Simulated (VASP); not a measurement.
Write the native input for VASP 6.6.1 that does the following.

* Task: single point
* Functional: PBE
* Potentials or basis: VASP PAW PBE potentials, release 64 (Ge_d, Pt_sv_GW, N_h)
* Cutoff: 1330 eV
* k mesh: 6 × 6 × 4
* Occupations: gaussian, width 0.1 eV
* Spin: no spin polarisation
* Dipole correction: no
* Further INCAR settings: ALGO = Normal; EDIFF = 1e-06; NBANDS = 35

The structure of GePtN4 lies in POSCAR:

```
GePtN4
1.0
    3.7096182779      0.0000000000      0.0000000000
    0.0000000000      3.7096182779      0.0000000000
    0.0000000000      0.0000000000      8.7564891671
Ge Pt N
1 1 4
Direct
    0.5000000000      0.5000000000      0.5000000000
    0.0000000000      0.0000000000      0.0000000000
    0.5000000000      0.0000000000      0.0000000000
    0.0000000000      0.5000000000      0.0000000000
    0.0000000000      0.0000000000      0.4318124527
    0.0000000000      0.0000000000      0.5681875473
```

These files were run (other wordings do the same):

INCAR

```
SYSTEM = GePtN4
  ALGO = Normal
  EDIFF = 1E-6
  ENCUT = 1330
  GGA = PE
  GGA_COMPAT = .FALSE.
  ISIF = 2
  ISMEAR = 0
  LASPH = .TRUE.
  LCHARG = .FALSE.
  LREAL = .FALSE.
  LWAVE = .FALSE.
  NBANDS = 35
  NELM = 120
  PREC = Accurate
  SIGMA = 0.1
```

KPOINTS

```
k-points
0
G
  6 6 4
  0 0 0
```

Potentials or basis: VASP PAW PBE potentials, release 64 (Ge_d, Pt_sv_GW, N_h).

Run with:

```bash
$ cat potpaw_PBE.64/Ge_d/POTCAR potpaw_PBE.64/Pt_sv_GW/POTCAR potpaw_PBE.64/N_h/POTCAR > POTCAR
$ mpirun -np 1 vasp_std > vasp.out
```

Results of the run:

* Pressure: 0.1 GPa
* Largest force: 0.027 eV/Å
* Band gap on the k mesh: zero (bands 26 and 27 overlap by 1.44 eV)

Caveat: spin-orbit coupling is left out, which moves the levels of the heavy elements.

It took 8.5 min on 1 thread of Intel(R) Xeon(R) 6975P-C (Granite Rapids), with other jobs on the host, peak memory 0.9 GiB.
